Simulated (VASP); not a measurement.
Set up this calculation in VASP 6.6.1, as the native input.

```yaml
Task: single point
Functional: PBEsol
Potentials_or_basis: VASP PAW PBE potentials, release 64 (Li_sv, O)
Cutoff: 520 eV
k_mesh: 8 × 8 × 8
Occupations: gaussian, width 0.02 eV
Spin: no spin polarisation
Dipole_correction: no
Further_INCAR_settings: ALGO = Normal; EDIFF = 1e-06; NBANDS = 13
```

The structure of Li2O lies in POSCAR:

```
Li2O
1.0
   -0.0326332350      2.4122496550      2.3776071550
    2.4122496550     -0.0326332350      2.3776071550
    2.4201712400      2.4201712400     -0.0405548200
Li O
2 1
Direct
    0.2435441248      0.2435441248      0.2762359726
    0.7725540200      0.7725540200      0.7001439258
   -0.0160981448     -0.0160981448      0.0236201016
```

This cell differs from its parent crystal: strained and its atoms moved.

The input as run:

INCAR

```
SYSTEM = Li2O
  PREC = Accurate
  ENCUT = 520
  EDIFF = 1E-6
  ISMEAR = 0
  SIGMA = 0.02
  LREAL = .FALSE.
  LASPH = .TRUE.
  NELM = 100
  ALGO = Normal
  ISIF = 2
  LWAVE = .FALSE.
  LCHARG = .FALSE.
  GGA = PS
  NBANDS = 13
```

KPOINTS

```
regular mesh
0
G
  8 8 8
  0 0 0
```

Potentials or basis: VASP PAW PBE potentials, release 64 (Li_sv, O).

Launch:

```bash
$ cat potpaw_PBE.64/Li_sv/POTCAR potpaw_PBE.64/O/POTCAR > POTCAR
$ mpirun -np 1 vasp_std > vasp.out
```

Results of the run:

| Quantity | Value |
| --- | --- |
| Largest force | 0.862 eV/Å |
| Band gap on the k mesh | 4.05 eV, direct |

Caveat: the cell differs from its parent crystal (strained and its atoms moved); the PAW data sets were made with another functional, which shifts forces and pressure a little.

Wall time 28 s on 1 thread of Intel Xeon 6975P-C (shared host), peak memory 0.18 GiB.
